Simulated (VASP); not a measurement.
# KF (F-43m) in VASP: further runs

KF is run at these levels: PBE, PBEsol, LDA; tasks: single point.

Program: VASP 6.6.1. These are calculated values, not measurements. Logs are shortened: lines on timing, memory, paths and dates and some standing lists are left out, and cuts for length are marked.

### Step 1. The cell of the first run

It takes space group F-43m (No. 216, cubic). The conventional cell has a = 5.871 Å, b = 5.871 Å, c = 5.871 Å, α = 90.00°, β = 90.00°, γ = 90.00°. K (site symmetry -43m) has 4 F at 2.54 Å within 3.4 Å. Within 3.4 Å of F (site symmetry -43m) lie 4 K at 2.54 Å.

### Step 2. Single point, PBE

Contents of INCAR:

```
SYSTEM = KF
PREC = Accurate
ENCUT = 600
EDIFF = 1E-6
ISMEAR = 0
SIGMA = 0.01
LREAL = .FALSE.
LASPH = .TRUE.
NELM = 120
ALGO = Normal
ISIF = 2
LWAVE = .FALSE.
LCHARG = .TRUE.
GGA = PE
LELF = .TRUE.
LVHAR = .TRUE.
NBANDS = 15
GGA_COMPAT = .FALSE.
```

Contents of KPOINTS:

```
Automatic mesh
0
G
  4 4 4
  0 0 0
```

Contents of POSCAR:

```
KF
1.0
    0.0000000000      2.9354014298      2.9354014298
    2.9354014298      0.0000000000      2.9354014298
    2.9354014298      2.9354014298      0.0000000000
K F
1 1
Direct
    0.0000000000      0.0000000000      0.0000000000
    0.2500000000      0.2500000000      0.2500000000
```

Potentials or basis: VASP PAW PBE potentials, release 64 (K_sv, F).

On the command line:

```bash
$ cat potpaw_PBE.64/K_sv/POTCAR potpaw_PBE.64/F/POTCAR > POTCAR
$ mpirun -np 1 vasp_std > vasp.out
```

OUTCAR:

```text
SYSTEM = KF
   PREC = Accurate
   ENCUT = 600
   EDIFF = 1E-6
   ISMEAR = 0
   LREAL = .FALSE.
   LASPH = .TRUE.
   NELM = 120
   ISIF = 2
   GGA = PE

 ion  position               nearest neighbor table
   1  0.000  0.000  0.000-   2 2.54   2 2.54   2 2.54   2 2.54
   2  0.250  0.250  0.250-   1 2.54   1 2.54   1 2.54   1 2.54

  LATTYP: Found a face centered cubic cell.
 ALAT       =     5.8708028596

  Lattice vectors:

 A1 = (   0.0000000000,   2.9354014298,   2.9354014298)
 A2 = (   2.9354014298,   0.0000000000,   2.9354014298)
 A3 = (   2.9354014298,   2.9354014298,   0.0000000000)

Analysis of symmetry for initial positions (statically):
=====================================================================
 Subroutine PRICEL returns:
 Original cell was already a primitive cell.

 Routine SETGRP: Setting up the symmetry group for a
 face centered cubic supercell.

 Subroutine GETGRP returns: Found 24 space group operations
 (whereof 24 operations were pure point group operations)
 out of a pool of 48 trial point group operations.

The static configuration has the point symmetry T_d .

Analysis of symmetry for dynamics (positions and initial velocities):
=====================================================================
 Subroutine PRICEL returns:
 Original cell was already a primitive cell.

 Routine SETGRP: Setting up the symmetry group for a
 face centered cubic supercell.

 Subroutine GETGRP returns: Found 24 space group operations
 (whereof 24 operations were pure point group operations)
 out of a pool of 48 trial point group operations.

The dynamic configuration has the point symmetry T_d .

 Subroutine INISYM returns: Found 24 space group operations
 (whereof 24 operations are pure point group operations),
 and found     1 'primitive' translations

----------------------------------------------------------------------------------------

                                     Primitive cell

  volume of cell :      50.5863

  direct lattice vectors                    reciprocal lattice vectors
     0.000000000  2.935401430  2.935401430    -0.170334454  0.170334454  0.170334454
     2.935401430  0.000000000  2.935401430     0.170334454 -0.170334454  0.170334454
     2.935401430  2.935401430  0.000000000     0.170334454  0.170334454 -0.170334454

  length of vectors
     4.151284513  4.151284513  4.151284513     0.295027929  0.295027929  0.295027929

  position of ions in fractional coordinates (direct lattice)
     0.000000000  0.000000000  0.000000000
     0.250000000  0.250000000  0.250000000

  ion indices of the primitive-cell ions
   primitive index   ion index
                 1           1
                 2           2

----------------------------------------------------------------------------------------

 KPOINTS: Automatic mesh

Automatic generation of k-mesh.
 Grid dimensions read from file:
 generate k-points for:    4    4    4

 Generating k-lattice:

  Cartesian coordinates                     Fractional coordinates (reciprocal lattice)
    -0.042583614  0.042583614  0.042583614     0.250000000  0.000000000  0.000000000
     0.042583614 -0.042583614  0.042583614     0.000000000  0.250000000  0.000000000
     0.042583614  0.042583614 -0.042583614     0.000000000  0.000000000  0.250000000

  Length of vectors
     0.073756982  0.073756982  0.073756982

  Shift w.r.t. Gamma in fractional coordinates (k-lattice)
     0.000000000  0.000000000  0.000000000

 Subroutine IBZKPT returns following result:
 ===========================================

 Found      8 irreducible k-points:

 Following reciprocal coordinates:
            Coordinates               Weight
  0.000000  0.000000  0.000000      1.000000
  0.250000  0.000000  0.000000      8.000000
  0.500000  0.000000  0.000000      4.000000
  0.250000  0.250000  0.000000      6.000000
  0.500000  0.250000  0.000000     24.000000
 -0.250000  0.250000  0.000000     12.000000
  0.500000  0.500000  0.000000      3.000000
 -0.250000  0.500000  0.250000      6.000000
   k-points           NKPTS =      8   k-points in BZ     NKDIM =      8   number of bands    NBANDS=     15
   number of dos      NEDOS =    301   number of ions     NIONS =      2
   total plane-waves  NPLWV =  46656
   dimension x,y,z NGX =    36 NGY =   36 NGZ =   36
   dimension x,y,z NGXF=    72 NGYF=   72 NGZF=   72
   ions per type =               1   1
   NGX,Y,Z   is equivalent  to a cutoff of  14.42, 14.42, 14.42 a.u.
   NGXF,Y,Z  is equivalent  to a cutoff of  28.83, 28.83, 28.83 a.u.
 SYSTEM =  KF
   PREC   = accura    normal or accurate (medium, high low for compatibility)
   ISTART =      0    job   : 0-new  1-cont  2-samecut
   ICHARG =      2    charge: 1-file 2-atom 10-const
   ISPIN  =      1    spin polarized calculation?
   LNONCOLLINEAR =      F non collinear calculations
   LSORBIT =      F    spin-orbit coupling
   LASPH  =      T    aspherical Exc in radial PAW
   ENCUT  =  600.0 eV  44.10 Ry    6.64 a.u.   8.29  8.29  8.29*2*pi/ulx,y,z
   NELM   =    120;   NELMIN=  2; NELMDL= -5     # of ELM steps
   EDIFF  = 0.1E-05   stopping-criterion for ELM
   LREAL  =      F    real-space projection
   EDIFFG = 0.1E-04   stopping-criterion for IOM
   NSW    =      0    number of steps for IOM
   IBRION =     -1    ionic relax: 0-MD 1-quasi-New 2-CG
   NFREE  =      0    steps in history (QN), initial steepest desc. (CG)
   ISIF   =      2    stress and relaxation
   ISYM   =      2    0-nonsym 1-usesym 2-fastsym
   POTIM  = 0.5000    time-step for ionic-motion
   TEBEG  =    0.0;   TEEND  =   0.0 temperature during run
   PSTRESS=    0.0 pullay stress
   NELECT =      16.0000    total number of electrons
   NUPDOWN=      -1.0000    fix difference up-down
   EMIN   =  10.00;   EMAX   =-10.00  energy-range for DOS
   EFERMI =   0.00;   METHOD = LEGACY
   ISMEAR =     0;   SIGMA  =   0.01  broadening in eV -4-tet -1-fermi 0-gaus
   EFERMI_NEDOS =   21; number of points for ismear=-14 and -15
   IALGO  =     38    algorithm
   IMIX   =      4    mixing-type and parameters
     AMIX     =   0.40;   BMIX     =  1.00
     AMIX_MAG =   1.60;   BMIX_MAG =  1.00
  volume/ion in A,a.u.               =      25.29       170.69
  Fermi-wavevector in a.u.,A,eV,Ry     =   1.115417  2.107833 16.927763  1.244155
  Thomas-Fermi vector in A             =   2.252022
   LORBIT       =      0    0 simple, 1 ext, 2 COOP (PROOUT), +10 PAW based schemes
   GGA     = PE    functional components
   LHFCALC =     F    Hartree Fock is set to
   AEXX    =    0.0000 exact exchange contribution
   IVDW    =     0    specifies the selected vdW correction
   LEPSILON=     F    determine dielectric tensor
   LRPA    =     F    only Hartree local field effects (RPA)
 non-spin polarized calculation
 Gauss-broadening in eV      SIGMA  =   0.01
  energy-cutoff  :      600.00
  volume of cell :       50.59
 maximum number of plane-waves:      1708
 NGX is ok and might be reduce to    36
   NGX = 17   NGY = 17   NGZ = 17

 number of electron      16.0000005 magnetization

 Free energy of the ion-electron system (eV)
  ---------------------------------------------------
  ext. energy  EPLUGINS =         0.00000000
  ---------------------------------------------------
  free energy    TOTEN  =        -8.12310009 eV

  energy without entropy =       -8.12310009  energy(sigma->0) =       -8.12310009

 E-fermi :  -3.5215     XC(G=0):  -7.0163

 val. band max:       -3.6526620552   @ k =  -0.2500   0.5000   0.2500
 cond. band min:       1.5081050689   @ k =   0.0000   0.0000   0.0000
 fundamental gap:      5.1607671240
 Fermi energy:        -3.5215356859

 k-point     1 :       0.0000    0.0000    0.0000
  band No.  band energies     occupation
      1     -29.8403      2.00000
      2     -22.1812      2.00000
      3     -13.2454      2.00000
      4     -13.2454      2.00000
      5     -13.2454      2.00000
      6      -3.8619      2.00000
      7      -3.8619      2.00000
      8      -3.8619      2.00000
      9       1.5081      0.00000
     10       8.1072      0.00000
     11       8.1072      0.00000
     12       8.2470      0.00000
     13       8.2470      0.00000
     14       8.2470      0.00000
     15      13.2405      0.00000

 k-point     2 :       0.2500    0.0000    0.0000
  band No.  band energies     occupation
      1     -29.8197      2.00000
      2     -22.2217      2.00000
      3     -13.3011      2.00000
      4     -13.2697      2.00000
      5     -13.2697      2.00000
      6      -3.9292      2.00000
      7      -3.8146      2.00000
      8      -3.8146      2.00000
      9       2.6277      0.00000
     10       7.2689      0.00000
     11       7.4767      0.00000
     12       7.4767      0.00000
     13       8.9010      0.00000
     14       8.9010      0.00000
     15      10.9000      0.00000

 k-point     3 :       0.5000    0.0000    0.0000
  band No.  band energies     occupation
      1     -29.7989      2.00000
      2     -22.2620      2.00000
      3     -13.3604      2.00000
      4     -13.2938      2.00000
      5     -13.2938      2.00000
      6      -3.9242      2.00000
      7      -3.7704      2.00000
      8      -3.7704      2.00000
      9       4.3536      0.00000
     10       5.5604      0.00000
     11       7.2444      0.00000
     12       7.2444      0.00000
     13       9.3389      0.00000
     14       9.3389      0.00000
     15      10.5025      0.00000
[... 55 lines left out ...]
 k-point     7 :       0.5000    0.5000    0.0000
  band No.  band energies     occupation
      1     -29.7852      2.00000
      2     -22.2882      2.00000
      3     -13.3700      2.00000
      4     -13.3700      2.00000
      5     -13.2680      2.00000
      6      -4.1053      2.00000
      7      -3.6547      2.00000
      8      -3.6547      2.00000
      9       4.6064      0.00000
     10       4.7322      0.00000
     11       8.6597      0.00000
     12       9.2632      0.00000
     13       9.3491      0.00000
     14       9.3491      0.00000
     15      10.5722      0.00000

 k-point     8 :      -0.2500    0.5000    0.2500
  band No.  band energies     occupation
      1     -29.7852      2.00000
      2     -22.2879      2.00000
      3     -13.4377      2.00000
      4     -13.3743      2.00000
      5     -13.2001      2.00000
      6      -3.9154      2.00000
      7      -3.8255      2.00000
      8      -3.6527      2.00000
      9       4.6321      0.00000
     10       5.0078      0.00000
     11       7.8195      0.00000
     12       8.4061      0.00000
     13       9.6124      0.00000
     14       9.8707      0.00000
     15      10.1240      0.00000

------------------------ aborting loop because EDIFF is reached ----------------------------------------

  FORCE on cell =-STRESS in cart. coord.  units (eV):
  Direction    XX          YY          ZZ          XY          YZ          ZX
  --------------------------------------------------------------------------------------
  -------------------------------------------------------------------------------------
  Total        0.2887419      0.2887419      0.2887419      0.0000000      0.0000000     -0.0000000
  in kB        9.1450890      9.1450890      9.1450890      0.0000000      0.0000000     -0.0000000
  external PRESSURE =       9.1450890 kB  Pullay stress =       0.0000000 kB

 VOLUME and BASIS-vectors are now :
 -----------------------------------------------------------------------------
  energy-cutoff  :      600.00
  volume of cell :       50.59
      direct lattice vectors                 reciprocal lattice vectors
     0.000000000  2.935401430  2.935401430    -0.170334454  0.170334454  0.170334454
     2.935401430  0.000000000  2.935401430     0.170334454 -0.170334454  0.170334454
     2.935401430  2.935401430  0.000000000     0.170334454  0.170334454 -0.170334454

 POSITION                                       TOTAL-FORCE (eV/Angst)
 -----------------------------------------------------------------------------------
      0.00000      0.00000      0.00000        -0.000000     -0.000000      0.000000
      1.46770      1.46770      1.46770         0.000000      0.000000     -0.000000
 -----------------------------------------------------------------------------------
    total drift:                               -0.000000     -0.000000     -0.000000

  FREE ENERGIE OF THE ION-ELECTRON SYSTEM (eV)
  ---------------------------------------------------
  free  energy   TOTEN  =        -8.1231000880 eV

  energy  without entropy=       -8.1231000880  energy(sigma->0) =       -8.12310009
```

Run time: 14 s. Hardware: 1 thread of Intel Xeon 8259CL, shared host; peak memory 0.2 GiB.

Results:

```
Free energy            : -8.1231 eV
Pressure               : 0.9 GPa
Band gap on the k mesh : 5.16 eV, indirect (least direct gap 5.37 eV)
```

Caveat: the k points lie up to 0.46 Å⁻¹ apart.

[end of part 1 of 2]
